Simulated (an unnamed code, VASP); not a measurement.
## One calculation of Al5As, two programs

Contents of INCAR:

```
SYSTEM = Al5As
PREC = Accurate
ENCUT = 600
EDIFF = 1E-6
ISMEAR = 0
SIGMA = 0.1
LREAL = .False.
LASPH = .True.
NELM = 80
ALGO = Normal
ISIF = 3
LWAVE = .False.
LCHARG = .False.
GGA = PE
IBRION = 2
NSW = 90
EDIFFG = -0.04
```

The input KPOINTS:

```
regular mesh
0
Gamma
  6 6 4
  0 0 0
```

File POSCAR:

```
Al5As
1.0
    5.1329287000      0.0000000000      0.0000000000
   -2.5664643500      4.4452466500      0.0000000000
    0.0000000000      0.0000000000      4.0633795600
Al As
5 1
Direct
    0.5000000000      0.0000000000      0.5000000000
    0.5000000000      0.5000000000      0.5000000000
    0.0000000000      0.5000000000      0.5000000000
    0.3333333300      0.6666666700      0.0000000000
    0.6666666700      0.3333333300      0.0000000000
    0.0000000000      0.0000000000      0.0000000000
```

Input for the unnamed code:

```yaml
crystal:
  lattice:
    - [5.1329287, 0.0, 0.0]
    - [-2.56646435, 4.44524665, 0.0]
    - [0.0, 0.0, 4.06337956]
  atoms:
    - { symbol: Al, position: [0.5, 0.0, 0.5] }
    - { symbol: Al, position: [0.5, 0.5, 0.5] }
    - { symbol: Al, position: [0.0, 0.5, 0.5] }
    - { symbol: Al, position: [0.33333333, 0.66666667, 0.0] }
    - { symbol: Al, position: [0.66666667, 0.33333333, 0.0] }
    - { symbol: As, position: [0.0, 0.0, 0.0] }
basis:
  ecutwfc: 420
kpoints:
  mp_grid: { grid: [6, 6, 4] }
hamiltonian:
  xc: pbe
scf:
  occupations: { method: gaussian, width: 0.1 }
  lower_state_search: "off"
output:
  forces: true
  stress: true
  eigenvalues: true
relax:
  adjacent_minimum: "off"
  f_tol: 0.04
  max_steps: 70
  cell: { stress_tol: 0.4 }
```

Change from the starting cell: species swapped into the KAu5 type (P6/mmm, No. 191).

Alike in both runs: task relaxation of cell and atoms; functional PBE; k mesh 6 × 6 × 4; occupations gaussian, width 0.1 eV; no spin polarisation.

|  | VASP | unnamed code |
| --- | --- | --- |
| version | VASP 6.6.1 | unnamed code |
| potentials or method | VASP PAW PBE potentials, release 64 (Al, As), cutoff 600 eV | scalar-relativistic, plane waves, PAW |
| valence electrons in the cell | 20 | 30 |

```csv
,VASP,unnamed code,unnamed code less VASP
"gap on the k mesh at the Fermi level, each at its own relaxed structure (eV)",none,none,-
relaxed volume (Å³/atom),18.80,18.68,-0.118
relaxed cell length with the largest relative difference (Å),5.349,5.336,-0.0128
```

A gap of «none» marks a metal or a gap that the smearing closes. VASP's potentials hold 20 valence electrons a cell and the unnamed code's 30, so a difference there can come from the potentials and not from the codes.

The k mesh is coarse, so the values compare programs but aren't converged. Noted on VASP's run: the volume moved by over 15 %; too few bands were computed for a metal, which touches its energy and stress.

How long it took:

- unnamed code: 21 s of wall time on 1 thread of an Arm Neoverse V1, started by `dft run input.yaml --threads 1 --pin off --max-ram 2560MiB --backend cpu --events-out ev --progress --plain --runs-dir out`.

Each run was timed once on a shared host, so it is rough. The unnamed code's time covers its whole relaxation, of 6 steps. The unnamed code was a development build. These times show the scale of the cost.
